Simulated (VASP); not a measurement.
# MgS (Imm2) in VASP: single point with PBEsol

Aim: the single point of MgS with PBEsol.

All numbers are computed with VASP 6.6.1; they aren't measurements. Logs are shortened: lines on timing, memory, paths and dates and some standing lists are left out, and cuts for length are marked.

## 1. The cell of the first run

It takes space group Imm2 (No. 44, orthorhombic). Conventional cell: a = 3.983 Å, b = 4.012 Å, c = 5.633 Å, α = 90.00°, β = 90.00°, γ = 90.00°. Within 3.2 Å of Mg (site symmetry mm2) lie 4 S at 2.44 to 2.45 Å. S (site symmetry mm2) has 4 Mg at 2.44 to 2.45 Å within 3.2 Å.

## 2. Single point, PBEsol

The input, INCAR:

```
  PREC = Accurate
  ENCUT = 600
  EDIFF = 1E-6
  ISMEAR = 0
  SIGMA = 0.02
  LREAL = F
  LASPH = T
  NELM = 120
  ALGO = Normal
  ISIF = 2
  LWAVE = F
  LCHARG = T
  GGA = PS
  LELF = T
  LVHAR = T
  NBANDS = 16
  GGA_COMPAT = F
```

The input, KPOINTS:

```
regular mesh
0
Gamma
  6 4 6
```

The input, POSCAR:

```
MgS
1.0
    3.9833074349      0.0000000000      0.0000000000
    0.0000000000      5.6332473976      0.0000000000
    0.0000000000      0.0000000000      4.0122006684
Mg S
2 2
Direct
    0.0000000000      0.0000000000      0.0000000000
    0.5000000000      0.5000000000      0.5000000000
    0.0000000000      0.2500000000      0.5000000000
    0.5000000000      0.7500000000      0.0000000000
```

Potentials or basis: VASP PAW PBE potentials, release 64 (Mg, S).

Started as:

```console
> cat potpaw_PBE.64/Mg/POTCAR potpaw_PBE.64/S/POTCAR > POTCAR
> mpirun -np 1 vasp_std > vasp.out
```

OUTCAR:

```text
PREC = Accurate
   ENCUT = 600
   EDIFF = 1E-6
   ISMEAR = 0
   LREAL = F
   LASPH = T
   NELM = 120
   ISIF = 2
   GGA = PS

 ion  position               nearest neighbor table
   1  0.000  0.000  0.000-   4 2.44   4 2.44   3 2.45   3 2.45
   2  0.500  0.500  0.500-   3 2.44   3 2.44   4 2.45   4 2.45
   3  0.000  0.250  0.500-   2 2.44   2 2.44   1 2.45   1 2.45
   4  0.500  0.750  0.000-   1 2.44   1 2.44   2 2.45   2 2.45

  LATTYP: Found a simple orthorhombic cell.
 ALAT       =     3.9833074349
 B/A-ratio  =     1.0072535786
 C/A-ratio  =     1.4142135624

  Lattice vectors:

 A1 = (  -3.9833074349,   0.0000000000,   0.0000000000)
 A2 = (   0.0000000000,   0.0000000000,   4.0122006684)
 A3 = (   0.0000000000,   5.6332473976,   0.0000000000)

Analysis of symmetry for initial positions (statically):
=====================================================================
 Subroutine PRICEL returns following result:

  LATTYP: Found a body centered orthorhombic cell.
 ALAT       =     3.9833074349
 B/A-ratio  =     1.0072535786
 C/A-ratio  =     1.4142135624

  Lattice vectors:

 A1 = (   1.9916537174,   2.8166236988,   2.0061003342)
 A2 = (  -1.9916537174,   2.8166236988,  -2.0061003342)
 A3 = (  -1.9916537174,  -2.8166236988,   2.0061003342)

   2 primitive cells build up your supercell.

 Routine SETGRP: Setting up the symmetry group for a
 simple orthorhombic supercell.

 Subroutine GETGRP returns: Found  4 space group operations
 (whereof  4 operations were pure point group operations)
 out of a pool of  8 trial point group operations.

The static configuration has the point symmetry C_2v.

Analysis of symmetry for dynamics (positions and initial velocities):
=====================================================================
 Subroutine PRICEL returns following result:

  LATTYP: Found a body centered orthorhombic cell.
 ALAT       =     3.9833074349
 B/A-ratio  =     1.0072535786
 C/A-ratio  =     1.4142135624

  Lattice vectors:

 A1 = (   1.9916537174,   2.8166236988,   2.0061003342)
 A2 = (  -1.9916537174,   2.8166236988,  -2.0061003342)
 A3 = (  -1.9916537174,  -2.8166236988,   2.0061003342)

   2 primitive cells build up your supercell.

 Routine SETGRP: Setting up the symmetry group for a
 simple orthorhombic supercell.

 Subroutine GETGRP returns: Found  4 space group operations
 (whereof  4 operations were pure point group operations)
 out of a pool of  8 trial point group operations.

The dynamic configuration has the point symmetry C_2v.

 Subroutine INISYM returns: Found  4 space group operations
 (whereof  4 operations are pure point group operations),
 and found     2 'primitive' translations

----------------------------------------------------------------------------------------

                                     Primitive cell

  volume of cell :      45.0148

  direct lattice vectors                    reciprocal lattice vectors
     1.991653717  2.816623699  2.006100334    -0.000000000  0.177517501  0.249239777
    -1.991653717  2.816623699 -2.006100334    -0.251047657  0.177517501  0.000000000
    -1.991653717 -2.816623699  2.006100334    -0.251047657  0.000000000  0.249239777

  length of vectors
     3.990550356  3.990550356  3.990550356     0.305994983  0.307469331  0.353758947

  position of ions in fractional coordinates (direct lattice)
     0.000000000  0.000000000  0.000000000
     0.750000000  0.250000000  0.500000000

  ion indices of the primitive-cell ions
   primitive index   ion index
                 1           1
                 2           3

----------------------------------------------------------------------------------------

 KPOINTS: regular mesh

Automatic generation of k-mesh.
 Grid dimensions read from file:
 generate k-points for:    6    4    6

 Generating k-lattice:

  Cartesian coordinates                     Fractional coordinates (reciprocal lattice)
     0.041841276  0.000000000  0.000000000     0.166666667  0.000000000  0.000000000
     0.000000000  0.044379375  0.000000000     0.000000000  0.250000000  0.000000000
     0.000000000  0.000000000  0.041539963     0.000000000  0.000000000  0.166666667

  Length of vectors
     0.041841276  0.044379375  0.041539963

  Shift w.r.t. Gamma in fractional coordinates (k-lattice)
     0.000000000  0.000000000  0.000000000

 Subroutine IBZKPT returns following result:
 ===========================================

 Found     48 irreducible k-points:

 Following reciprocal coordinates:
            Coordinates               Weight
  0.000000  0.000000  0.000000      1.000000
  0.166667  0.000000  0.000000      2.000000
  0.333333  0.000000  0.000000      2.000000
  0.500000  0.000000  0.000000      1.000000
  0.000000  0.250000  0.000000      2.000000
  0.166667  0.250000  0.000000      4.000000
[... 16 lines left out ...]
  0.333333  0.500000  0.166667      4.000000
  0.500000  0.500000  0.166667      2.000000
 [... further k-points ...]
   k-points           NKPTS =     48   k-points in BZ     NKDIM =     48   number of bands    NBANDS=     16
   number of dos      NEDOS =    301   number of ions     NIONS =      4
   total plane-waves  NPLWV =  49152
   dimension x,y,z NGX =    32 NGY =   48 NGZ =   32
   dimension x,y,z NGXF=    64 NGYF=   96 NGZF=   64
   ions per type =               2   2
   NGX,Y,Z   is equivalent  to a cutoff of  13.36, 14.17, 13.26 a.u.
   NGXF,Y,Z  is equivalent  to a cutoff of  26.71, 28.33, 26.52 a.u.
 SYSTEM =  unknown system
   PREC   = accura    normal or accurate (medium, high low for compatibility)
   ISTART =      0    job   : 0-new  1-cont  2-samecut
   ICHARG =      2    charge: 1-file 2-atom 10-const
   ISPIN  =      1    spin polarized calculation?
   LNONCOLLINEAR =      F non collinear calculations
   LSORBIT =      F    spin-orbit coupling
   LASPH  =      T    aspherical Exc in radial PAW
   ENCUT  =  600.0 eV  44.10 Ry    6.64 a.u.   7.96 11.25  8.01*2*pi/ulx,y,z
   NELM   =    120;   NELMIN=  2; NELMDL= -5     # of ELM steps
   EDIFF  = 0.1E-05   stopping-criterion for ELM
   LREAL  =      F    real-space projection
   EDIFFG = 0.1E-04   stopping-criterion for IOM
   NSW    =      0    number of steps for IOM
   IBRION =     -1    ionic relax: 0-MD 1-quasi-New 2-CG
   NFREE  =      0    steps in history (QN), initial steepest desc. (CG)
   ISIF   =      2    stress and relaxation
   ISYM   =      2    0-nonsym 1-usesym 2-fastsym
   POTIM  = 0.5000    time-step for ionic-motion
   TEBEG  =    0.0;   TEEND  =   0.0 temperature during run
   PSTRESS=    0.0 pullay stress
   NELECT =      16.0000    total number of electrons
   NUPDOWN=      -1.0000    fix difference up-down
   EMIN   =  10.00;   EMAX   =-10.00  energy-range for DOS
   EFERMI =   0.00;   METHOD = LEGACY
   ISMEAR =     0;   SIGMA  =   0.02  broadening in eV -4-tet -1-fermi 0-gaus
   EFERMI_NEDOS =   21; number of points for ismear=-14 and -15
   IALGO  =     38    algorithm
   IMIX   =      4    mixing-type and parameters
     AMIX     =   0.40;   BMIX     =  1.00
     AMIX_MAG =   1.60;   BMIX_MAG =  1.00
  volume/ion in A,a.u.               =      22.51       151.89
  Fermi-wavevector in a.u.,A,eV,Ry     =   0.920421  1.739343 11.526506  0.847174
  Thomas-Fermi vector in A             =   2.045724
   LORBIT       =      0    0 simple, 1 ext, 2 COOP (PROOUT), +10 PAW based schemes
   GGA     = PS    functional components
   LHFCALC =     F    Hartree Fock is set to
   AEXX    =    0.0000 exact exchange contribution
   IVDW    =     0    specifies the selected vdW correction
   LEPSILON=     F    determine dielectric tensor
   LRPA    =     F    only Hartree local field effects (RPA)
 non-spin polarized calculation
 Gauss-broadening in eV      SIGMA  =   0.02
  energy-cutoff  :      600.00
  volume of cell :       90.03
 maximum number of plane-waves:      3048
 NGX is ok and might be reduce to    32

 number of electron      16.0000001 magnetization

 Free energy of the ion-electron system (eV)
  ---------------------------------------------------
  ext. energy  EPLUGINS =         0.00000000
  ---------------------------------------------------
  free energy    TOTEN  =       -17.83491765 eV

  energy without entropy =      -17.83491765  energy(sigma->0) =      -17.83491765

 E-fermi :   1.1801     XC(G=0):  -8.6075

 val. band max:        1.0594797652   @ k =   0.0000   0.0000   0.0000
 cond. band min:       4.3855878792   @ k =   0.0000   0.0000   0.0000
 fundamental gap:      3.3261081140
 Fermi energy:         1.1800633859

 k-point     1 :       0.0000    0.0000    0.0000
  band No.  band energies     occupation
      1     -10.2447      2.00000
      2      -9.3075      2.00000
      3      -1.8121      2.00000
      4      -0.0428      2.00000
      5       0.0054      2.00000
      6       1.0367      2.00000
[... 8 lines left out ...]
     15      11.8213      0.00000
     16      11.8820      0.00000

 k-point     2 :       0.1667    0.0000    0.0000
  band No.  band energies     occupation
      1     -10.1372      2.00000
      2      -9.3067      2.00000
      3      -1.6481      2.00000
      4      -0.5091      2.00000
      5       0.0635      2.00000
      6       0.3041      2.00000
[... 8 lines left out ...]
     15      10.9019      0.00000
     16      11.2917      0.00000

 k-point     3 :       0.3333    0.0000    0.0000
  band No.  band energies     occupation
      1      -9.8619      2.00000
      2      -9.3582      2.00000
      3      -1.3998      2.00000
      4      -0.9903      2.00000
      5      -0.8108      2.00000
      6       0.3421      2.00000
[... 8 lines left out ...]
     15       9.9585      0.00000
     16      10.2025      0.00000

 k-point     4 :       0.5000    0.0000    0.0000
  band No.  band energies     occupation
      1      -9.5523      2.00000
      2      -9.5523      2.00000
      3      -1.4370      2.00000
      4      -1.4370      2.00000
      5      -0.3708      2.00000
      6      -0.3708      2.00000
[... 8 lines left out ...]
     15       9.6468      0.00000
     16       9.6468      0.00000

 k-point     5 :       0.0000    0.2500    0.0000
  band No.  band energies     occupation
      1     -10.1241      2.00000
      2      -9.4648      2.00000
      3      -1.5229      2.00000
      4       0.0900      2.00000
      5       0.1358      2.00000
      6       0.3512      2.00000
[... 8 lines left out ...]
     15      10.4102      0.00000
     16      10.9451      0.00000

 k-point     6 :       0.1667    0.2500    0.0000
  band No.  band energies     occupation
      1     -10.0272      2.00000
      2      -9.4415      2.00000
      3      -1.5463      2.00000
      4      -0.3283      2.00000
      5      -0.1869      2.00000
      6       0.1851      2.00000
[... 8 lines left out ...]
     15       9.9123      0.00000
     16      10.8846      0.00000
[... 267 lines left out ...]
 k-point    21 :       0.0000    0.5000    0.1667
  band No.  band energies     occupation
      1      -9.7495      2.00000
      2      -9.7495      2.00000
      3      -1.1215      2.00000
      4      -1.1215      2.00000
      5       0.4628      2.00000
      6       0.4628      2.00000
[... 8 lines left out ...]
     15       9.9183      0.00000
     16       9.9183      0.00000

 k-point    22 :       0.1667    0.5000    0.1667
  band No.  band energies     occupation
      1      -9.6856      2.00000
      2      -9.6856      2.00000
      3      -1.2150      2.00000
      4      -1.2150      2.00000
      5      -0.0032      2.00000
      6      -0.0032      2.00000
[... 8 lines left out ...]
     15       9.9533      0.00000
     16       9.9533      0.00000

 k-point    23 :       0.3333    0.5000    0.1667
  band No.  band energies     occupation
      1      -9.5503      2.00000
      2      -9.5503      2.00000
      3      -1.6969      2.00000
      4      -1.6969      2.00000
      5      -0.0457      2.00000
      6      -0.0457      2.00000
[... 8 lines left out ...]
     15       9.4689      0.00000
     16       9.4689      0.00000

 k-point    24 :       0.5000    0.5000    0.1667
  band No.  band energies     occupation
      1      -9.4782      2.00000
      2      -9.4782      2.00000
      3      -1.9930      2.00000
      4      -1.9930      2.00000
      5       0.1601      2.00000
      6       0.1601      2.00000
[... 8 lines left out ...]
     15       9.9420      0.00000
     16       9.9420      0.00000

 [... further k-points ...]

------------------------ aborting loop because EDIFF is reached ----------------------------------------

  FORCE on cell =-STRESS in cart. coord.  units (eV):
  Direction    XX          YY          ZZ          XY          YZ          ZX
  --------------------------------------------------------------------------------------
  -------------------------------------------------------------------------------------
  Total        0.2544739      0.0732072     -0.1759715      0.0000000      0.0000000      0.0000000
  in kB        4.5286472      1.3028035     -3.1316100      0.0000000      0.0000000      0.0000000
  external PRESSURE =       0.8999469 kB  Pullay stress =       0.0000000 kB

 VOLUME and BASIS-vectors are now :
 -----------------------------------------------------------------------------
  energy-cutoff  :      600.00
  volume of cell :       90.03
      direct lattice vectors                 reciprocal lattice vectors
     3.983307435  0.000000000  0.000000000     0.251047657  0.000000000  0.000000000
     0.000000000  5.633247398  0.000000000     0.000000000  0.177517501  0.000000000
     0.000000000  0.000000000  4.012200668     0.000000000  0.000000000  0.249239777

 POSITION                                       TOTAL-FORCE (eV/Angst)
 -----------------------------------------------------------------------------------
      0.00000      0.00000      0.00000         0.000000      0.045622      0.000000
      1.99165      2.81662      2.00610         0.000000      0.045622      0.000000
      0.00000      1.40831      2.00610        -0.000000     -0.045622      0.000000
      1.99165      4.22494      0.00000        -0.000000     -0.045622     -0.000000
 -----------------------------------------------------------------------------------
    total drift:                                0.000000      0.000153     -0.000000

  FREE ENERGIE OF THE ION-ELECTRON SYSTEM (eV)
  ---------------------------------------------------
  free  energy   TOTEN  =       -17.8349176504 eV

  energy  without entropy=      -17.8349176504  energy(sigma->0) =      -17.83491765
```

Run time: 33 s. Hardware: 1 thread of Intel Xeon 8481C, shared host; peak memory 0.26 GiB.

What came out:

```
Free energy            : -17.8349 eV
Pressure               : 0.1 GPa
Largest force          : 0.046 eV/Å
Band gap on the k mesh : 3.33 eV
```

Forces in eV/Å, atoms in the order of the input:
```
Mg   0.000  0.046  0.000
Mg   0.000  0.046  0.000
S    0.000 -0.046  0.000
S    0.000 -0.046  0.000
```

Stress tensor (GPa, compression positive):
```
 0.45  0.00  0.00
 0.00  0.13  0.00
 0.00  0.00 -0.31
```

Caveat: the PAW data sets were made with another functional, which shifts forces and pressure a little. A k mesh can miss the band edges.
